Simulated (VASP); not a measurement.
Write the native input for VASP 6.6.1 that does the following.

```yaml
Task: single point
Functional: PBE
Potentials_or_basis: VASP PAW PBE potentials, release 64 (Nb_sv, Cl)
Cutoff: 520 eV
k_mesh: 3 × 4 × 1
Occupations: fermi-dirac, width 0.15 eV
Spin: no spin polarisation
Dipole_correction: no
Further_INCAR_settings: LREAL = Auto; ALGO = Normal; EDIFF = 1e-07; NBANDS = 122
```

The structure of Nb16Cl lies in POSCAR:

```
Nb16Cl
1.0
    6.6000000000      0.0000000000      0.0000000000
    3.3000000000      4.6669050000      0.0000000000
    0.0000000000      0.0000000000     19.0003570000
Nb Cl
16 1
Direct
   -0.2499999464      0.4999998929      0.0526305900
    0.2500000536      0.4999998929      0.0526305900
   -0.2500000000      1.0000000000      0.0526305900
    0.2500000000      1.0000000000      0.0526305900
   -0.0006412009     -0.0003218407      0.1714903041
    0.4996444439      0.0002614152      0.1707802122
   -0.0007347618      0.5000234631      0.1714910936
    0.4989582928      0.4993673537      0.1707351604
   -0.2515064625      0.4976332280      0.2950556666
    0.2482143851      0.5006485026      0.2969603676
   -0.2511959644      0.9983858682      0.2970274190
    0.2483356179      1.0018187643      0.2950055096
   -0.0007385505      0.0075598282      0.4194098564
    0.4852563627      0.0071248504      0.4130954487
   -0.0031857458      0.4906493704      0.4194714341
    0.5101633268      0.4916691040      0.4127799283
    0.9985457801      0.7479460156      0.5269662565
```

One way to write it, as run:

INCAR

```
  PREC = Accurate
  ENCUT = 520
  EDIFF = 1E-7
  ISMEAR = -1
  SIGMA = 0.15
  LREAL = Auto
  LASPH = True
  NELM = 60
  ALGO = Normal
  ISIF = 2
  LWAVE = False
  LCHARG = False
  GGA = PE
  NBANDS = 122
```

KPOINTS

```
Automatic mesh
0
Gamma
  3 4 1
```

Potentials or basis: VASP PAW PBE potentials, release 64 (Nb_sv, Cl).

Run with:

```console
$ cat potpaw_PBE.64/Nb_sv/POTCAR potpaw_PBE.64/Cl/POTCAR > POTCAR
$ mpirun -np 1 vasp_std > vasp.out
```

Results of the run:

```json
{"Largest force": "0.030 eV/Å", "Band gap on the k mesh": "zero (an odd number of electrons rules out a gap without spin polarisation)"}
```

Caveat: there is no dipole correction, which matters where the two faces differ.

Run time: 75 min on 1 thread of Intel Xeon 8259CL (shared host), peak memory 0.84 GiB.
